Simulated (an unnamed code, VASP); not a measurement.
# InBiO: VASP beside the unnamed code

```xyz
3
Lattice="2.8331 0.0000 0.0000 0.0000 4.8004 0.0000 0.0000 0.0000 5.1669" Properties=species:S:1:pos:R:3 pbc="T T T"
In    1.4166    2.4002    0.0000
Bi    0.0000    0.0000    0.0000
O     0.0000    0.0000    2.5835
```

Alike in both runs: task relaxation of cell and atoms; functional PBE; k mesh 6 × 4 × 4; occupations gaussian, width 0.1 eV; no spin polarisation.

```csv
,VASP,unnamed code
version,VASP 6.6.1,unnamed code
potentials or method,"VASP PAW PBE potentials, release 64 (In_d, Bi_d, O), cutoff 600 eV","scalar-relativistic, plane waves, PAW"
valence electrons in the cell,34,34
```

The unnamed code gave:

| Quantity | Value |
| --- | --- |
| gap on the k mesh at the Fermi level, each at its own relaxed structure (eV) | none |
| relaxed volume (Å³/atom) | 28.32 |
| relaxed cell length with the largest relative difference (Å) | 5.891 |

**Question.** Which values does VASP return?

**Answer.** gap on the k mesh at the Fermi level, each at its own relaxed structure (eV): none; relaxed volume (Å³/atom): 28.03; relaxed cell length with the largest relative difference (Å): 5.838.

A gap of «none» marks a metal or a gap that the smearing closes.

The k mesh is coarse, so the values compare programs but aren't converged. Neither program's run includes spin-orbit coupling. Noted on VASP's run: the volume moved by over 15 %.

Time and hardware:

|  | VASP | unnamed code |
| --- | --- | --- |
| wall time | not given | 43 s |
| run on | 1 core | 1 thread |
| processor | AMD EPYC 9R45 (Zen 5) | Arm Neoverse V1 |
| launch command | `mpirun -np 1 vasp_std > vasp.out` | `dft run input.yaml --threads 1 --pin off --max-ram 2560MiB --backend cpu --events-out ev --progress --plain --runs-dir out` |

Each time is that of a single run on a host shared with other jobs, which can slow it. The unnamed code's time covers its whole relaxation, of 11 steps. The unnamed code was a development build. These times show the scale of the cost.
